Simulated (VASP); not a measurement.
# BaTe (P-6m2) in VASP: single point with PBE

Aim: the single point of BaTe with PBE.

Everything below comes from runs of VASP 6.6.1. Logs are shortened: lines on timing, memory, paths and dates and some standing lists are left out, and cuts for length are marked.

## Step 1: The cell of the first run

The structure is hexagonal, space group P-6m2 (No. 187). Conventional cell: a = 4.918 Å, b = 4.918 Å, c = 33.602 Å, α = 90.00°, β = 90.00°, γ = 120.00°. Ba (site symmetry 3m) has 6 Te at 3.55 Å within 4.7 Å. Within 4.6 Å of Ba (site symmetry 3m) lie 6 Te at 3.51 Å. Ba (site symmetry 3m) has 6 Te at 3.51 Å within 4.6 Å. Ba (site symmetry -6m2) has 6 Te at 3.55 Å within 4.7 Å. Within 4.7 Å of Ba (site symmetry -6m2) lie 6 Te at 3.55 Å. Te (site symmetry 3m) has 6 Ba at 3.51 to 3.55 Å and 1 Te at 4.26 Å within 4.6 Å. Within 4.6 Å of Te (site symmetry 3m) lie 6 Ba at 3.51 Å. Within 4.6 Å of Te (site symmetry 3m) lie 6 Ba at 3.51 to 3.55 Å and 1 Te at 4.25 Å.

## Step 2: Single point, PBE

Contents of INCAR:

```
PREC = Accurate
ENCUT = 520
EDIFF = 1E-6
ISMEAR = 0
SIGMA = 0.02
LREAL = Auto
LASPH = True
NELM = 80
ALGO = Normal
ISIF = 2
LWAVE = False
LCHARG = False
GGA = PE
NBANDS = 78
KPAR = 2
```

Contents of KPOINTS:

```
Automatic mesh
0
Gamma
  6 6 2
```

Contents of POSCAR:

```
BaTe
1.0
    4.9181484926      0.0000000000      0.0000000000
   -2.4590742463      4.2592415342      0.0000000000
    0.0000000000      0.0000000000     33.6019356002
Ba Te
8 8
Direct
    0.0000000000      0.0000000000      0.0020253495
    0.3333333333      0.6666666667      0.1270075729
    0.6666666667      0.3333333333      0.2501372918
    0.0000000000      0.0000000000      0.3750000000
    0.6666666667      0.3333333333      0.4998627082
    0.3333333333      0.6666666667      0.6229924271
    0.0000000000      0.0000000000      0.7479746505
    0.3333333333      0.6666666667      0.8750000000
    0.6666666667      0.3333333333      0.0653940436
    0.0000000000      0.0000000000      0.1885723504
    0.3333333333      0.6666666667      0.3117406088
    0.3333333333      0.6666666667      0.4382593912
    0.0000000000      0.0000000000      0.5614276496
    0.6666666667      0.3333333333      0.6846059564
    0.6666666667      0.3333333333      0.8114364836
    0.6666666667      0.3333333333      0.9385635164
```

Potentials or basis: VASP PAW PBE potentials, release 64 (Ba_sv, Te).

Started as:

```bash
cat potpaw_PBE.64/Ba_sv/POTCAR potpaw_PBE.64/Te/POTCAR > POTCAR
mpirun -np 2 vasp_std > vasp.out
```

OUTCAR:

```text
PREC = Accurate
   ENCUT = 520
   EDIFF = 1E-6
   ISMEAR = 0
   LREAL = Auto
   LASPH = True
   NELM = 80
   ISIF = 2
   GGA = PE

 ion  position               nearest neighbor table
   1  0.000  0.000  0.002-   9 3.55   9 3.55   9 3.55  16 3.55  16 3.55  16 3.55
   2  0.333  0.667  0.127-  10 3.51  10 3.51  10 3.51   9 3.51   9 3.51   9 3.51
   3  0.667  0.333  0.250-  10 3.51  10 3.51  10 3.51  11 3.51  11 3.51  11 3.51
   4  0.000  0.000  0.375-  11 3.55  12 3.55  11 3.55  12 3.55  11 3.55  12 3.55
   5  0.667  0.333  0.500-  13 3.51  13 3.51  13 3.51  12 3.51  12 3.51  12 3.51
   6  0.333  0.667  0.623-  13 3.51  13 3.51  13 3.51  14 3.51  14 3.51  14 3.51
[... 8 lines left out ...]
  15  0.667  0.333  0.811-   7 3.55   7 3.55   7 3.55   8 3.55   8 3.55   8 3.55
  16  0.667  0.333  0.939-   1 3.55   1 3.55   1 3.55   8 3.55   8 3.55   8 3.55

  LATTYP: Found a hexagonal cell.
 ALAT       =     4.9181484926
 C/A-ratio  =     6.8322328313

  Lattice vectors:

 A1 = (   4.9181484926,   0.0000000000,   0.0000000000)
 A2 = (  -2.4590742463,   4.2592415342,   0.0000000000)
 A3 = (   0.0000000000,   0.0000000000,  33.6019356002)

Analysis of symmetry for initial positions (statically):
=====================================================================
 Subroutine PRICEL returns:
 Original cell was already a primitive cell.

 Routine SETGRP: Setting up the symmetry group for a
 hexagonal supercell.

 Subroutine GETGRP returns: Found 12 space group operations
 (whereof  6 operations were pure point group operations)
 out of a pool of 24 trial point group operations.

The static configuration has the point symmetry C_3v.
 The point group associated with its full space group is D_3h.

Analysis of symmetry for dynamics (positions and initial velocities):
=====================================================================
 Subroutine PRICEL returns:
 Original cell was already a primitive cell.

 Routine SETGRP: Setting up the symmetry group for a
 hexagonal supercell.

 Subroutine GETGRP returns: Found 12 space group operations
 (whereof  6 operations were pure point group operations)
 out of a pool of 24 trial point group operations.

The dynamic configuration has the point symmetry C_3v.
 The point group associated with its full space group is D_3h.

 Subroutine INISYM returns: Found 12 space group operations
 (whereof  6 operations are pure point group operations),
 and found     1 'primitive' translations

----------------------------------------------------------------------------------------

                                     Primitive cell

  volume of cell :     703.8793

  direct lattice vectors                    reciprocal lattice vectors
     4.918148493  0.000000000  0.000000000     0.203328550  0.117391793  0.000000000
    -2.459074246  4.259241534  0.000000000     0.000000000  0.234783586  0.000000000
     0.000000000  0.000000000 33.601935600     0.000000000  0.000000000  0.029760190

  length of vectors
     4.918148493  4.918148493 33.601935600     0.234783586  0.234783586  0.029760190

  position of ions in fractional coordinates (direct lattice)
     0.000000000  0.000000000  0.002025350
     0.333333333  0.666666667  0.127007573
     0.666666667  0.333333333  0.250137292
     0.000000000  0.000000000  0.375000000
     0.666666667  0.333333333  0.499862708
     0.333333333  0.666666667  0.622992427
[... 8 lines left out ...]
     0.666666667  0.333333333  0.811436484
     0.666666667  0.333333333  0.938563516

  ion indices of the primitive-cell ions
   primitive index   ion index
                 1           1
                 2           2
                 3           3
                 4           4
                 5           5
                 6           6
[... 8 lines left out ...]
                15          15
                16          16

----------------------------------------------------------------------------------------

 KPOINTS: Automatic mesh

Automatic generation of k-mesh.
 Grid dimensions read from file:
 generate k-points for:    6    6    2

 Generating k-lattice:

  Cartesian coordinates                     Fractional coordinates (reciprocal lattice)
     0.033888092  0.019565299  0.000000000     0.166666667  0.000000000  0.000000000
     0.000000000  0.039130598  0.000000000     0.000000000  0.166666667  0.000000000
     0.000000000  0.000000000  0.014880095     0.000000000  0.000000000  0.500000000

  Length of vectors
     0.039130598  0.039130598  0.014880095

  Shift w.r.t. Gamma in fractional coordinates (k-lattice)
     0.000000000  0.000000000  0.000000000

 Subroutine IBZKPT returns following result:
 ===========================================

 Found     14 irreducible k-points:

 Following reciprocal coordinates:
            Coordinates               Weight
  0.000000  0.000000  0.000000      1.000000
  0.166667  0.000000  0.000000      6.000000
  0.333333  0.000000  0.000000      6.000000
  0.500000  0.000000  0.000000      3.000000
  0.166667  0.166667  0.000000      6.000000
  0.333333  0.166667  0.000000     12.000000
  0.333333  0.333333  0.000000      2.000000
  0.000000  0.000000  0.500000      1.000000
  0.166667  0.000000  0.500000      6.000000
  0.333333  0.000000  0.500000      6.000000
  0.500000  0.000000  0.500000      3.000000
  0.166667  0.166667  0.500000      6.000000
  0.333333  0.166667  0.500000     12.000000
  0.333333  0.333333  0.500000      2.000000
   k-points           NKPTS =     14   k-points in BZ     NKDIM =     14   number of bands    NBANDS=     78
   number of dos      NEDOS =    301   number of ions     NIONS =     16
   total plane-waves  NPLWV = 400000
   dimension x,y,z NGX =    40 NGY =   40 NGZ =  250
   dimension x,y,z NGXF=    80 NGYF=   80 NGZF=  500
   ions per type =               8   8
   NGX,Y,Z   is equivalent  to a cutoff of  13.52, 13.52, 12.37 a.u.
   NGXF,Y,Z  is equivalent  to a cutoff of  27.04, 27.04, 24.74 a.u.
 SYSTEM =  unknown system
   PREC   = accura    normal or accurate (medium, high low for compatibility)
   ISTART =      0    job   : 0-new  1-cont  2-samecut
   ICHARG =      2    charge: 1-file 2-atom 10-const
   ISPIN  =      1    spin polarized calculation?
   LNONCOLLINEAR =      F non collinear calculations
   LSORBIT =      F    spin-orbit coupling
   LASPH  =      T    aspherical Exc in radial PAW
   ENCUT  =  520.0 eV  38.22 Ry    6.18 a.u.   9.14  9.14 62.48*2*pi/ulx,y,z
   NELM   =     80;   NELMIN=  2; NELMDL= -5     # of ELM steps
   EDIFF  = 0.1E-05   stopping-criterion for ELM
   LREAL  =      T    real-space projection
   EDIFFG = 0.1E-04   stopping-criterion for IOM
   NSW    =      0    number of steps for IOM
   IBRION =     -1    ionic relax: 0-MD 1-quasi-New 2-CG
   NFREE  =      0    steps in history (QN), initial steepest desc. (CG)
   ISIF   =      2    stress and relaxation
   ISYM   =      2    0-nonsym 1-usesym 2-fastsym
   POTIM  = 0.5000    time-step for ionic-motion
   TEBEG  =    0.0;   TEEND  =   0.0 temperature during run
   PSTRESS=    0.0 pullay stress
   NELECT =     128.0000    total number of electrons
   NUPDOWN=      -1.0000    fix difference up-down
   EMIN   =  10.00;   EMAX   =-10.00  energy-range for DOS
   EFERMI =   0.00;   METHOD = LEGACY
   ISMEAR =     0;   SIGMA  =   0.02  broadening in eV -4-tet -1-fermi 0-gaus
   EFERMI_NEDOS =   21; number of points for ismear=-14 and -15
   IALGO  =     38    algorithm
   IMIX   =      4    mixing-type and parameters
     AMIX     =   0.40;   BMIX     =  1.00
     AMIX_MAG =   1.60;   BMIX_MAG =  1.00
  volume/ion in A,a.u.               =      43.99       296.88
  Fermi-wavevector in a.u.,A,eV,Ry     =   0.927496  1.752713 11.704398  0.860249
  Thomas-Fermi vector in A             =   2.053572
   LORBIT       =      0    0 simple, 1 ext, 2 COOP (PROOUT), +10 PAW based schemes
   GGA     = PE    functional components
   LHFCALC =     F    Hartree Fock is set to
   AEXX    =    0.0000 exact exchange contribution
   IVDW    =     0    specifies the selected vdW correction
   LEPSILON=     F    determine dielectric tensor
   LRPA    =     F    only Hartree local field effects (RPA)
 non-spin polarized calculation
 Gauss-broadening in eV      SIGMA  =   0.02
  energy-cutoff  :      520.00
  volume of cell :      703.88
 maximum number of plane-waves:     19008
 NGX is ok and might be reduce to    40

 number of electron     127.9999999 magnetization

 Free energy of the ion-electron system (eV)
  ---------------------------------------------------
  ext. energy  EPLUGINS =         0.00000000
  ---------------------------------------------------
  free energy    TOTEN  =       -68.46653305 eV

  energy without entropy =      -68.46653305  energy(sigma->0) =      -68.46653305

 E-fermi :   2.4651     XC(G=0):  -8.1281

 val. band max:        2.3708935243   @ k =   0.0000   0.0000   0.0000
 cond. band min:       3.7913282214   @ k =   0.5000   0.0000   0.0000
 fundamental gap:      1.4204346971
 Fermi energy:         2.4650760775

 k-point     1 :       0.0000    0.0000    0.0000
  band No.  band energies     occupation
      1     -25.1233      2.00000
      2     -25.0903      2.00000
      3     -25.0900      2.00000
      4     -25.0539      2.00000
      5     -24.8406      2.00000
      6     -24.8406      2.00000
[... 68 lines left out ...]
     75       5.4331      0.00000
     76       5.4540      0.00000

 k-point     2 :       0.1667    0.0000    0.0000
  band No.  band energies     occupation
      1     -25.1210      2.00000
      2     -25.0881      2.00000
      3     -25.0879      2.00000
      4     -25.0517      2.00000
      5     -24.8380      2.00000
      6     -24.8380      2.00000
[... 68 lines left out ...]
     75       5.6095      0.00000
     76       5.6192      0.00000

 k-point     3 :       0.3333    0.0000    0.0000
  band No.  band energies     occupation
      1     -25.1165      2.00000
      2     -25.0836      2.00000
      3     -25.0835      2.00000
      4     -25.0472      2.00000
      5     -24.8326      2.00000
      6     -24.8326      2.00000
[... 858 lines left out ...]
     75       6.3115      0.00000
     76       6.3982      0.00000

 k-point    14 :       0.3333    0.3333    0.5000
  band No.  band energies     occupation
      1     -25.1131      2.00000
      2     -25.0803      2.00000
      3     -25.0803      2.00000
      4     -25.0439      2.00000
      5     -24.8281      2.00000
      6     -24.8281      2.00000
[... 68 lines left out ...]
     75       5.9712      0.00000
     76       6.4103      0.00000
 [bands above 76 left out]

------------------------ aborting loop because EDIFF is reached ----------------------------------------

  FORCE on cell =-STRESS in cart. coord.  units (eV):
  Direction    XX          YY          ZZ          XY          YZ          ZX
  --------------------------------------------------------------------------------------
  -------------------------------------------------------------------------------------
  Total        1.3973876      1.3973876      1.4340582      0.0000000      0.0000000     -0.0000000
  in kB        3.1807481      3.1807481      3.2642181      0.0000000      0.0000000     -0.0000000
  external PRESSURE =       3.2085714 kB  Pullay stress =       0.0000000 kB

 VOLUME and BASIS-vectors are now :
 -----------------------------------------------------------------------------
  energy-cutoff  :      520.00
  volume of cell :      703.88
      direct lattice vectors                 reciprocal lattice vectors
     4.918148493  0.000000000  0.000000000     0.203328550  0.117391793  0.000000000
    -2.459074246  4.259241534  0.000000000     0.000000000  0.234783586  0.000000000
     0.000000000  0.000000000 33.601935600     0.000000000  0.000000000  0.029760190

 POSITION                                       TOTAL-FORCE (eV/Angst)
 -----------------------------------------------------------------------------------
      0.00000      0.00000      0.06806         0.000000     -0.000000      0.001621
     -0.00000      2.83949      4.26770        -0.000000     -0.000000     -0.000130
      2.45907      1.41975      8.40510        -0.000000     -0.000000     -0.001074
      0.00000      0.00000     12.60073         0.000000     -0.000000     -0.000000
      2.45907      1.41975     16.79635         0.000000     -0.000000      0.001074
     -0.00000      2.83949     20.93375        -0.000000     -0.000000      0.000130
[... 8 lines left out ...]
      2.45907      1.41975     27.26584         0.000000     -0.000000      0.003737
      2.45907      1.41975     31.53755         0.000000     -0.000000     -0.003737
 -----------------------------------------------------------------------------------
    total drift:                               -0.000000      0.000000      0.000000

  FREE ENERGIE OF THE ION-ELECTRON SYSTEM (eV)
  ---------------------------------------------------
  free  energy   TOTEN  =       -68.4665330456 eV

  energy  without entropy=      -68.4665330456  energy(sigma->0) =      -68.46653305
```

Wall time 17 min (2 MPI ranks of Intel Xeon Platinum 8259CL at 2.50GHz (Skylake/Cascade Lake), shared host); peak memory 1.1 GiB.

What came out:

```yaml
Free_energy: -68.4665 eV
Pressure: 0.3 GPa
Largest_force: 0.006 eV/Å
Band_gap_on_the_k_mesh: 1.42 eV (least direct gap 1.74 eV)
```

Forces on the atoms (eV/Å):
```
Ba   0.000  0.000  0.002
Ba   0.000  0.000  0.000
Ba   0.000  0.000 -0.001
Ba   0.000  0.000  0.000
Ba   0.000  0.000  0.001
Ba   0.000  0.000  0.000
Ba   0.000  0.000 -0.002
Ba   0.000  0.000  0.000
Te   0.000  0.000 -0.001
Te   0.000  0.000 -0.006
Te   0.000  0.000  0.003
Te   0.000  0.000 -0.003
Te   0.000  0.000  0.006
Te   0.000  0.000  0.001
Te   0.000  0.000  0.004
Te   0.000  0.000 -0.004
```

Caveat: spin-orbit coupling is left out, which moves the levels of the heavy elements. A k mesh can miss the band edges.
